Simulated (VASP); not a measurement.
A run of VASP 6.6.1:

INCAR

```
SYSTEM = HfN
PREC     = Accurate       ! precision mode
ENCUT    = 600            ! plane-wave cutoff, eV
EDIFF    = 1E-6           ! SCF threshold, eV
ISMEAR   = 0              ! smearing method
SIGMA    = 0.1            ! smearing width, eV
LREAL    = .FALSE.        ! projectors in reciprocal space
LASPH    = .TRUE.         ! aspherical terms in the spheres
NELM     = 120            ! most SCF steps
ALGO     = Normal         ! electronic algorithm
ISIF     = 2              ! what is computed and relaxed
LWAVE    = .FALSE.        ! write WAVECAR
LCHARG   = .TRUE.         ! write CHGCAR
GGA      = CA             ! functional
LELF     = .TRUE.         ! ELF
LVHAR    = .TRUE.       
NBANDS   = 14             ! bands
GGA_COMPAT= .FALSE.
```

Contents of KPOINTS:

```
Automatic mesh
0
G
  8 8 8
  0 0 0
```

Contents of POSCAR:

```
HfN
1.0
    0.0000000000      2.2560000000      2.2560000000
    2.2560000000      0.0000000000      2.2560000000
    2.2560000000      2.2560000000      0.0000000000
Hf N
1 1
Direct
    0.0000000000      0.0000000000      0.0000000000
    0.5000000000      0.5000000000      0.5000000000
```

Potentials or basis: VASP PAW LDA potentials, release 64 (Hf_pv, N).

Run with:

```console
$ cat potpaw_LDA.64/Hf_pv/POTCAR potpaw_LDA.64/N/POTCAR > POTCAR
$ mpirun -np 1 vasp_std > vasp.out
```

Hardware: 1 thread of Intel Xeon 8481C, with other jobs on the host.

How long does it take, and how much memory?

Run time: 17 s on 1 thread of Intel Xeon 8481C (shared host), peak memory 0.15 GiB. Counts: scf iterations 12, k points 29.
